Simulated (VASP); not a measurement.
# HfN (Fm-3m) in VASP: a series of runs, part 2 of 2

VASP 6.6.1. Earlier steps stand in the parts before.

### Step 4. Relaxation of cell and atoms, LDA, target pressure 4 GPa, at which the enthalpy is minimised

INCAR

```
PREC = Accurate
ENCUT = 600
EDIFF = 1E-7
ISMEAR = -1
SIGMA = 0.15
LREAL = False
LASPH = True
NELM = 120
ALGO = Normal
ISIF = 3
LWAVE = False
LCHARG = False
IBRION = 2
NSW = 80
EDIFFG = -0.001
PSTRESS = 40.0
GGA_COMPAT = False
NELMIN = 4
```

KPOINTS

```
Automatic mesh
0
Gamma
  16 16 16
```

POSCAR

```
HfN
1.0
    0.0000000000      2.2343731870      2.2343731870
    2.2343731870      0.0000000000      2.2343731870
    2.2343731870      2.2343731870      0.0000000000
Hf N
1 1
Direct
    0.0000000000      0.0000000000      0.0000000000
    0.5000000000      0.5000000000      0.5000000000
```

Potentials or basis: VASP PAW LDA potentials, release 64 (Hf_pv, N).

Launch:

```bash
cat potpaw_LDA.64/Hf_pv/POTCAR potpaw_LDA.64/N/POTCAR > POTCAR
mpirun -np 1 vasp_std > vasp.out
```

OUTCAR:

```text
PREC = Accurate
   ENCUT = 600
   EDIFF = 1E-7
   ISMEAR = -1
   LREAL = False
   LASPH = True
   NELM = 120
   ISIF = 3
   IBRION = 2
   NSW = 80
   EDIFFG = -0.001
   PSTRESS = 40.0
   NELMIN = 4

 ion  position               nearest neighbor table
   1  0.000  0.000  0.000-   2 2.23   2 2.23   2 2.23   2 2.23   2 2.23   2 2.23
   2  0.500  0.500  0.500-   1 2.23   1 2.23   1 2.23   1 2.23   1 2.23   1 2.23

  LATTYP: Found a face centered cubic cell.
 ALAT       =     4.4687463740

  Lattice vectors:

 A1 = (   0.0000000000,   2.2343731870,   2.2343731870)
 A2 = (   2.2343731870,   0.0000000000,   2.2343731870)
 A3 = (   2.2343731870,   2.2343731870,   0.0000000000)

Analysis of symmetry for initial positions (statically):
=====================================================================
 Subroutine PRICEL returns:
 Original cell was already a primitive cell.

 Routine SETGRP: Setting up the symmetry group for a
 face centered cubic supercell.

 Subroutine GETGRP returns: Found 48 space group operations
 (whereof 48 operations were pure point group operations)
 out of a pool of 48 trial point group operations.

The static configuration has the point symmetry O_h .

Analysis of symmetry for dynamics (positions and initial velocities):
=====================================================================
 Subroutine PRICEL returns:
 Original cell was already a primitive cell.

 Routine SETGRP: Setting up the symmetry group for a
 face centered cubic supercell.

 Subroutine GETGRP returns: Found 48 space group operations
 (whereof 48 operations were pure point group operations)
 out of a pool of 48 trial point group operations.

The dynamic configuration has the point symmetry O_h .

 Subroutine INISYM returns: Found 48 space group operations
 (whereof 48 operations are pure point group operations),
 and found     1 'primitive' translations

[... 127 lines left out ...]
  energy-cutoff  :      600.00
  volume of cell :       22.31
 maximum number of plane-waves:       757
 NGX is ok and might be reduce to    28

--------------------------------------- Ionic step        1  -------------------------------------------

 number of electron      15.0000001 magnetization

 Free energy of the ion-electron system (eV)
  ---------------------------------------------------
  ext. energy  EPLUGINS =         0.00000000
  ---------------------------------------------------
  free energy    TOTEN  =       -23.89211849 eV

  energy without entropy =      -23.85031664  energy(sigma->0) =      -23.87121756

------------------------ aborting loop because EDIFF is reached ----------------------------------------

  FORCE on cell =-STRESS in cart. coord.  units (eV):
  Direction    XX          YY          ZZ          XY          YZ          ZX
  --------------------------------------------------------------------------------------
  -------------------------------------------------------------------------------------
  Total       -0.1761581     -0.1761581     -0.1761581     -0.0000000      0.0000000      0.0000000
  in kB      -12.6507461    -12.6507461    -12.6507461     -0.0000000      0.0000000      0.0000000
  external PRESSURE =     -52.6507461 kB  Pullay stress =      40.0000000 kB
[... 177 lines left out ...]
--------------------------------------- Ionic step        6  -------------------------------------------

 number of electron      15.0000000 magnetization

 Free energy of the ion-electron system (eV)
  ---------------------------------------------------
  ext. energy  EPLUGINS =         0.00000000
  ---------------------------------------------------
  free energy    TOTEN  =       -23.88902929 eV

  energy without entropy =      -23.84804639  energy(sigma->0) =      -23.86853784

 E-fermi :   8.6514     XC(G=0): -13.2376

 val. band max:        8.6451947714   @ k =  -0.1250   0.0625   0.0000
 cond. band min:       8.6588164857   @ k =   0.3750   0.1250   0.0000
 fundamental gap:      0.0136217143
 Fermi energy:         8.6513916320

 k-point     1 :       0.0000    0.0000    0.0000
  band No.  band energies     occupation
      1     -22.0869      2.00000
      2     -22.0869      2.00000
      3     -22.0869      2.00000
      4      -8.8727      2.00000
      5       5.6469      2.00000
      6       5.6469      2.00000
      7       5.6469      2.00000
      8       8.2318      1.88506
      9       8.2318      1.88506
     10       8.2318      1.88506
     11      10.6840      0.00000
[... 309 lines left out ...]
 k-point    24 :      -0.0625    0.0625    0.0000
  band No.  band energies     occupation
      1     -22.2071      2.00000
      2     -22.1165      2.00000
      3     -22.0888      2.00000
      4      -8.6033      2.00000
      5       4.5980      2.00000
      6       4.9152      2.00000
      7       5.2634      2.00000
      8       8.4157      1.65590
      9       8.4273      1.63332
     10       8.9006      0.31919
     11      10.9691      0.00000

 [... further k-points ...]

------------------------ aborting loop because EDIFF is reached ----------------------------------------

  FORCE on cell =-STRESS in cart. coord.  units (eV):
  Direction    XX          YY          ZZ          XY          YZ          ZX
  --------------------------------------------------------------------------------------
  -------------------------------------------------------------------------------------
  Total        0.5475994      0.5475994      0.5475994     -0.0000000      0.0000000      0.0000000
  in kB       39.9929911     39.9929911     39.9929911     -0.0000000      0.0000000      0.0000000
  external PRESSURE =      -0.0070089 kB  Pullay stress =      40.0000000 kB
[... 21 lines left out ...]
  energy  without entropy=      -23.8480463946  energy(sigma->0) =      -23.86853784

  enthalpy is  TOTEN    =       -23.3413339436 eV   P V=        0.5476953428

 reached required accuracy - stopping structural energy minimisation
```

CONTCAR:

```text
HfN
   1.00000000000000
    -0.0000000000000000    2.2218763236238170    2.2218763236238170
     2.2218763236238170    0.0000000000000000    2.2218763236238170
     2.2218763236238170    2.2218763236238170   -0.0000000000000000
  Hf              N
     1     1
Direct
     0.0000000000000000    0.0000000000000000    0.0000000000000000
     0.5000000000000000    0.5000000000000000    0.5000000000000000

  0.00000000E+00  0.00000000E+00  0.00000000E+00
  0.00000000E+00  0.00000000E+00  0.00000000E+00
```

It took 3 min on 1 thread of Intel Xeon (Emerald Rapids), shared host; peak memory 0.19 GiB.

What came out:

| Item | Value |
| --- | --- |
| Free energy | -23.8890 eV |
| Relaxed volume | 10.97 Å³/atom |
| Relaxed cell | a = 3.142 Å, b = 3.142 Å, c = 3.142 Å, α = 60.00°, β = 60.00°, γ = 60.00° |
| Space group after relaxing (to 0.1 Å) | Fm-3m (No. 225) |
| Energy change on relaxing (the run minimises the enthalpy) | +1.5 meV/atom |
| Ionic steps | 6 |
| Pressure after relaxing | 4.0 GPa |
| Band gap on the k mesh | zero (an odd number of electrons rules out a gap without spin polarisation) |

The path:
| step | energy change (eV) | largest force (eV/Å) | pressure (GPa) | volume (Å³) |
| --- | --- | --- | --- | --- |
| 1 | 0.0000 | 0.0000 | -1.27 | 22.31 |
| 2 | 0.0536 | 0.0000 | 16.88 | 21.15 |
| 3 | 0.0030 | 0.0000 | 3.93 | 21.94 |
| 4 | 0.0032 | 0.0000 | 4.04 | 21.94 |
| 5 | 0.0030 | 0.0000 | 3.94 | 21.94 |
| 6 | 0.0031 | 0.0000 | 4.00 | 21.94 |

Final structure:
```
CELL_PARAMETERS angstrom
0.00000 2.22188 2.22188
2.22188 0.00000 2.22188
2.22188 2.22188 0.00000
ATOMIC_POSITIONS crystal
Hf 0.00000 0.00000 0.00000
N 0.50000 0.50000 0.50000
```

Caveat: the cell is relaxed towards a set pressure, so the run minimises the enthalpy, not the energy; spin-orbit coupling is left out, which moves the levels of the heavy elements; an odd number of electrons without spin polarisation forces a metal; a magnetic or distorted state may lie lower. Zero-point motion and thermal expansion aren't in these numbers.

### Step 5. Single point, LDA

INCAR

```
ALGO = Normal
EDIFF = 1E-6
ENCUT = 600
GGA = CA
GGA_COMPAT = F
ISIF = 2
ISMEAR = -1
LASPH = T
LCHARG = F
LREAL = F
LWAVE = F
NBANDS = 14
NELM = 120
PREC = Accurate
SIGMA = 0.15
```

KPOINTS

```
k-points
0
Gamma
  16 16 16
```

POSCAR

```
HfN
1.0
    0.0000000000      2.2368399509      2.2368399509
    2.2368399509      0.0000000000      2.2368399509
    2.2368399509      2.2368399509      0.0000000000
Hf N
1 1
Direct
    0.0000000000      0.0000000000      0.0000000000
    0.5000000000      0.5000000000      0.5000000000
```

Launch:

```bash
cat potpaw_LDA.64/Hf_pv/POTCAR potpaw_LDA.64/N/POTCAR > POTCAR
mpirun -np 1 vasp_std > vasp.out
```

Wall time 1.8 min (1 thread of Intel Xeon 8481C, shared host); peak memory 0.19 GiB.

Results (log left out):

| Property | Result |
| --- | --- |
| Free energy | -23.8914 eV |
| Pressure | -2.3 GPa |
| Band gap on the k mesh | zero (an odd number of electrons rules out a gap without spin polarisation) |

Levels at points of the mesh, in eV from the Fermi level:
```csv
k point,band 4,band 5,band 6,band 7,band 8,band 9,band 10,band 11,band 12,band 13
"(0.00, 0.00, 0.00)",-17.40,-2.98,-2.98,-2.98,-0.41,-0.41,-0.41,1.98,1.98,2.28
"(0.50, 0.00, 0.00)",-14.41,-9.01,-6.30,-6.30,3.41,3.82,3.82,4.72,9.18,9.18
"(0.50, 0.50, 0.00)",-16.29,-5.28,-3.95,-3.61,-3.61,4.21,5.73,5.73,6.03,8.34
```

Caveat: spin-orbit coupling is left out, which moves the levels of the heavy elements; an odd number of electrons without spin polarisation forces a metal; a magnetic or distorted state may lie lower.

### Step 6. Overview

```csv
task,cell,smearing,gap on the mesh (eV),pressure (GPa)
relaxation of cell and atoms,"relaxed from a = 3.162 Å, angles 60.0°, 2 atoms",gaussian 0.1 eV,none,0.0
single point,"a = 3.146 Å, angles 60.0°, 2 atoms",fermi-dirac 0.15 eV,none,2.7
relaxation of cell and atoms,"relaxed to 4 GPa from a = 3.160 Å, angles 60.0°, 2 atoms",fermi-dirac 0.15 eV,none,4.0
single point,"a = 3.163 Å, angles 60.0°, 2 atoms",fermi-dirac 0.15 eV,none,-2.3
```

Alike in all rows: level LDA; potentials or basis VASP PAW LDA potentials, release 64 (Hf_pv, N); no spin polarisation; k mesh 16 × 16 × 16; cutoff (eV) 600.

Caveats: spin-orbit coupling is left out, which moves the levels of the heavy elements; an odd number of electrons without spin polarisation forces a metal; a magnetic or distorted state may lie lower; the cell is relaxed towards a set pressure, so the run minimises the enthalpy, not the energy (at least some runs).

Total energies depend on the potentials used, so only differences within one code and one set of settings carry meaning.
